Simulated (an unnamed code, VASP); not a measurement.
# BaTiO3: VASP beside the unnamed code

```
CELL_PARAMETERS angstrom
3.99980 0.06000 0.06000
0.06000 3.99980 0.06000
0.06027 0.06027 4.01800
ATOMIC_POSITIONS crystal
Ba 0.00000 0.00000 0.00000
Ti 0.50000 0.50000 0.50000
O 0.50000 0.50000 0.00000
O 0.50000 0.00000 0.50000
O 0.00000 0.50000 0.50000
```

Change from the starting cell: equal xy, yz and zx shear strains of +3 %, crystal datasets.

Alike in both runs: task electric field gradients; functional PBEsol; k mesh 7 × 7 × 7; occupations fermi-dirac, width 0.03 eV; no spin polarisation.

|  | VASP | unnamed code |
| --- | --- | --- |
| version | VASP 6.6.1 | unnamed code |
| potentials or method | VASP PAW PBE potentials, release 64 (Ba_sv, Ti_sv, O), cutoff 520 eV | all-electron PAW with datasets made for the crystal, scalar-relativistic |

|  | VASP | unnamed code | unnamed code less VASP |
| --- | --- | --- | --- |
| gap on the k mesh at the Fermi level (eV) | 1.65 | 1.69 | +0.042 |
| pressure (GPa) | -2.5 | -4.3 | -1.81 |
| traceless stress, the component that is largest in VASP (GPa) | -3.67 | -3.55 | +0.119 |
| size of Vzz on the site where it differs most (V/Å²) | 42.3 | 39.6 | -2.69 |

VASP's potentials were made for PBE, not for PBEsol. The unnamed code ran all-electron here, and VASP with PAW potentials.

Neither program's run includes spin-orbit coupling.

How long it took:

- unnamed code: 26 s of wall time on 2 threads of an Intel Xeon Platinum 8488C (Sapphire Rapids), started by `dft run input.yaml --threads 2 --pin off --max-ram 8192MiB --backend cpu --events-out ev --progress --plain --runs-dir out`.

Each time is that of a single run on a host shared with other jobs, which can slow it. A run may also have computed things that aren't shown. The unnamed code was a development build. These times show the scale of the cost.
